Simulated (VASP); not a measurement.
# W8C8F: single point with PBEsol

System: W8C8F, a slab with vacuum.

```
W C F
1.0
     5.78770    0.00000    0.00000
    -2.89385    5.01229    0.00000
     0.00000    0.00000   17.24485
W C F
8 8 1
Direct
  0.00000 0.00000 0.05799
  0.00109 0.99951 0.22205
  0.00000 0.50000 0.05799
  0.00113 0.50237 0.22200
  0.50000 0.00000 0.05799
  0.49831 0.99950 0.22204
  0.50000 0.50000 0.05799
  0.50016 0.50041 0.22257
  0.33344 0.16692 0.13376
  0.33181 0.16373 0.28678
  0.33350 0.66678 0.13374
  0.33178 0.66890 0.28676
  0.83341 0.16685 0.13549
  0.83367 0.16755 0.29487
  0.83326 0.66679 0.13374
  0.83699 0.66890 0.28676
  0.83410 0.16872 0.37150
```

```
Program                : VASP 6.6.1
Task                   : single point
Functional             : PBEsol
Potentials or basis    : VASP PAW PBE potentials, release 64 (W_sv, C, F)
Cutoff                 : 520 eV
k mesh                 : 4 × 4 × 1
Occupations            : gaussian, width 0.15 eV
Spin                   : no spin polarisation
Dipole correction      : no
Further INCAR settings : LREAL = Auto; ALGO = Normal; EDIFF = 1e-06; NBANDS = 90
```

| Quantity | Value |
| --- | --- |
| Largest force | 0.444 eV/Å |
| Band gap on the k mesh | zero (an odd number of electrons rules out a gap without spin polarisation) |

Forces in eV/Å, atoms in the order of the input:
```
W   -0.100  0.067 -0.058
W   -0.029  0.015 -0.025
W   -0.001 -0.105 -0.065
W    0.000 -0.036 -0.022
W    0.098  0.067 -0.059
W    0.029  0.015 -0.025
W   -0.001  0.007 -0.079
W    0.001 -0.003 -0.026
C    0.000  0.002 -0.002
C    0.000 -0.007  0.101
C    0.001  0.000 -0.001
C   -0.006  0.001  0.102
C    0.001 -0.001  0.010
C    0.000 -0.008 -0.394
C   -0.001  0.000 -0.002
C    0.006  0.001  0.102
F    0.002 -0.013  0.444
```

Levels at points of the mesh, in eV from the Fermi level:
```csv
k point,band 72,band 73,band 74,band 75,band 76,band 77,band 78,band 79,band 80,band 81
"(0.00, 0.00, 0.00)",-0.71,0.37,0.37,0.58,0.58,0.60,1.40,1.53,1.54,2.38
"(0.50, 0.00, 0.00)",-0.98,-0.93,-0.72,-0.33,-0.21,0.14,0.85,1.37,1.55,1.58
"(0.00, 0.50, 0.00)",-0.98,-0.94,-0.72,-0.33,-0.21,0.14,0.84,1.37,1.54,1.58
"(0.50, 0.50, 0.00)",-0.98,-0.93,-0.72,-0.33,-0.21,0.14,0.85,1.37,1.55,1.58
```

Wall time 33 min on 1 thread of Intel Xeon 8259CL, with other jobs on the host, peak memory 0.78 GiB.

Caveat: there is no dipole correction, which matters where the two faces differ; the PAW data sets were made with another functional, which shifts forces and pressure a little; spin-orbit coupling is left out, which moves the levels of the heavy elements; an odd number of electrons without spin polarisation forces a metal; a magnetic or distorted state may lie lower.
